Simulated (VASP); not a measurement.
Wanted: the native input for a VASP 6.6.1 run.

- Task: single point
- Functional: PBE
- Potentials or basis: VASP PAW PBE potentials, release 64 (Mn_pv)
- Cutoff: 520 eV
- k mesh: 16 × 16 × 16
- Occupations: fermi-dirac, width 0.136057 eV
- Spin: no spin polarisation
- Dipole correction: no
- Further INCAR settings: ALGO = Normal; EDIFF = 1e-06; NBANDS = 12

The structure of Mn lies in POSCAR:

```
Mn
1.0
   -1.3929062942      1.3929062942      1.3929062942
    1.3929062942     -1.3929062942      1.3929062942
    1.3929062942      1.3929062942     -1.3929062942
Mn
1
Direct
    0.0000000000      0.0000000000      0.0000000000
```

The input as run:

INCAR

```
SYSTEM = Mn
ALGO = Normal ; EDIFF = 1E-6
ENCUT = 520 ; GGA = PE
ISIF = 2 ; ISMEAR = -1
LASPH = .True. ; LCHARG = .False.
LREAL = .False. ; LWAVE = .False.
NBANDS = 12 ; NELM = 100
PREC = Accurate ; SIGMA = 0.13605693000000002
```

KPOINTS

```
k-points
0
Gamma
  16 16 16
  0 0 0
```

Potentials or basis: VASP PAW PBE potentials, release 64 (Mn_pv).

Command:

```console
$ cat potpaw_PBE.64/Mn_pv/POTCAR > POTCAR
$ mpirun -np 1 vasp_std > vasp.out
```

Results of the run:

```
Pressure : 0.3 GPa
```

Caveat: the run has no spin polarisation.

Run time: 10 s on 1 thread of Intel(R) Xeon(R) Platinum 8488C (Sapphire Rapids), on a shared host, peak memory 0.13 GiB.
